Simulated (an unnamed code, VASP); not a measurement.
**TiO2 in VASP and in the unnamed code**

```xyz
3
Lattice="1.4707 0.8491 4.5050 -1.4707 0.8491 4.5050 0.0000 -1.6982 4.5050" Properties=species:S:1:pos:R:3 pbc="T T T"
Ti    0.0000    0.0000    0.0000
O     0.0000    0.0000    8.1328
O     0.0000    0.0000    5.3823
```

Alike in both runs: task single point; functional PBE; dispersion D3(BJ); k mesh 12 × 12 × 12; occupations gaussian, width 0.05 eV; no spin polarisation; Hubbard terms Ti d U = 4.0 eV.

|  | VASP | unnamed code |
| --- | --- | --- |
| version | VASP 6.6.1 | unnamed code |
| potentials or method | VASP PAW PBE potentials, release 64 (Ti_sv, O) | scalar-relativistic, plane waves, PAW |
| plane-wave cutoff (eV) | 520 | 520 |
| valence electrons in the cell | 24 | 24 |

The unnamed code gave:

| Item | Value |
| --- | --- |
| gap on the k mesh at the Fermi level (eV) | 3.06 |
| least direct gap on the mesh (eV) | 3.54 |
| rms of the force components (eV/Å) | 1.035 |

Task: Estimate VASP's values.

Result: gap on the k mesh at the Fermi level (eV): 3.15; least direct gap on the mesh (eV): 3.64; rms of the force components (eV/Å): 1.253.

The programs project onto different local orbitals, so the same U acts differently, and such runs can settle in different states. Atom by atom the forces differ by 0.217 eV/Å (rms over components).

How long it took:

- unnamed code: 21 s of wall time on 1 thread of an Arm Neoverse N1, started by `dft run input.yaml --threads 1 --pin off --max-ram 2048MiB --backend cpu --events-out ev --progress --plain --runs-dir out`.

Each time is that of a single run on a shared host, so it is rough. A run may also have computed things that aren't shown. The unnamed code was a development build.
